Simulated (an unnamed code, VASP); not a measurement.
# Two plane-wave programs on Bi

```xyz
2
Lattice="2.2398 1.2932 4.1177 -2.2398 1.2932 4.1177 0.0000 -2.5863 4.1177" Properties=species:S:1:pos:R:3 pbc="T T T"
Bi    0.0000    0.0000    2.8508
Bi    0.0000    0.0000    9.5024
```

Alike in both runs: task single point; functional RPBE; k mesh 14 × 14 × 14; occupations fermi-dirac, width 0.1 eV; no spin polarisation.

```csv
,VASP,unnamed code
version,VASP 6.6.1,unnamed code
potentials or method,"VASP PAW PBE potentials, release 64 (Bi_d)","plane waves (420 eV) with PAW, scalar-relativistic"
plane-wave cutoff (eV),500,420
valence electrons in the cell,30,30
```

|  | VASP | unnamed code | unnamed code less VASP |
| --- | --- | --- | --- |
| pressure (GPa) | 3.8 | 3.8 | +0.04 |
| traceless stress, the component that is largest in VASP (GPa) | -0.47 | -0.47 | +0.002 |

VASP's potentials were made for PBE, not for RPBE.

Spin-orbit coupling is off throughout.
